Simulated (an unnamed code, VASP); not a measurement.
One calculation of RbCl, two programs

```
Rb Cl
1.0
     0.00000    3.27400    3.27400
     3.27400    0.00000    3.27400
     3.27400    3.27400    0.00000
Rb Cl
1 1
Direct
  0.00000 0.00000 0.00000
  0.50000 0.50000 0.50000
```

Alike in both runs: task relaxation of cell and atoms; functional LDA; k mesh 6 × 6 × 6; occupations gaussian, width 0.02 eV; no spin polarisation.

```csv
,VASP,unnamed code
version,VASP 6.6.1,unnamed code
potentials or method,"VASP PAW LDA potentials, release 64 (Rb_sv, Cl)","scalar-relativistic, plane waves, PAW"
plane-wave cutoff (eV),500,420
valence electrons in the cell,16,16
```

VASP gave:

- gap on the k mesh at the Fermi level, each at its own relaxed structure (eV): 4.85
- relaxed volume (Å³/atom): 32.50
- relaxed length of the cell vector where the two differ most in proportion (Å): 4.513

Question: Which values does the unnamed code return?

Answer: gap on the k mesh at the Fermi level, each at its own relaxed structure (eV): 4.85; relaxed volume (Å³/atom): 32.42; relaxed length of the cell vector where the two differ most in proportion (Å): 4.509.

LDA's correlation is that of Perdew and Zunger in VASP and of Perdew and Wang (1992) in the unnamed code.

Cost of the runs:

- unnamed code: 5.2 s of wall time on 1 thread of an AMD EPYC 7R43 (Zen 3), started by `dft run input.yaml --threads 1 --pin off --max-ram 2048MiB --backend cpu --events-out ev --progress --plain --runs-dir out`.

Each run was timed once on a host shared with other jobs, which can slow it. The unnamed code's time covers its whole relaxation, of 5 steps. The unnamed code was a development build.
